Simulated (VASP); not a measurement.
Wanted: the native input for a VASP 6.6.1 run.

- Task: single point
- Functional: PBEsol
- Dispersion: D3(BJ)
- Potentials or basis: VASP PAW PBE potentials, release 64 (O, Li_sv)
- Cutoff: 750 eV
- k mesh: 10 × 10 × 10
- Occupations: fermi-dirac, width 0.05 eV
- Spin: no spin polarisation
- Dipole correction: no
- Further INCAR settings: ALGO = Normal; EDIFF = 1e-06; NBANDS = 13

The structure of Li2O lies in POSCAR:

```
Li2O
1.0
    0.0000000000      2.2478699186      2.2478699186
    2.2478699186      0.0000000000      2.2478699186
    2.2478699186      2.2478699186      0.0000000000
O Li
1 2
Direct
    0.0000000000      0.0000000000      0.0000000000
    0.2500000000      0.2500000000      0.2500000000
    0.7500000000      0.7500000000      0.7500000000
```

These files were run (other wordings do the same):

INCAR

```
  ALGO = Normal
  EDIFF = 1E-6
  ENCUT = 750
  GGA = PS
  GGA_COMPAT = F
  ISIF = 2
  ISMEAR = -1
  IVDW = 12
  LASPH = T
  LCHARG = F
  LREAL = F
  LWAVE = F
  NBANDS = 13
  NELM = 120
  PREC = Accurate
  SIGMA = 0.05
```

KPOINTS

```
k-points
0
Gamma
  10 10 10
```

Potentials or basis: VASP PAW PBE potentials, release 64 (O, Li_sv).

Launch:

```console
$ cat potpaw_PBE.64/O/POTCAR potpaw_PBE.64/Li_sv/POTCAR > POTCAR
$ mpirun -np 1 vasp_std > vasp.out
```

It gave:

The pressure is 0.2 GPa and the band gap on the k mesh is 4.97 eV, indirect (least direct gap 5.77 eV). The dispersion energy per atom is -0.240 eV.

Caveat: the PAW data sets were made with another functional, which shifts forces and pressure a little.

Run time: 19 s on 1 thread of Intel Xeon 8259CL, on a shared host, peak memory 0.17 GiB.
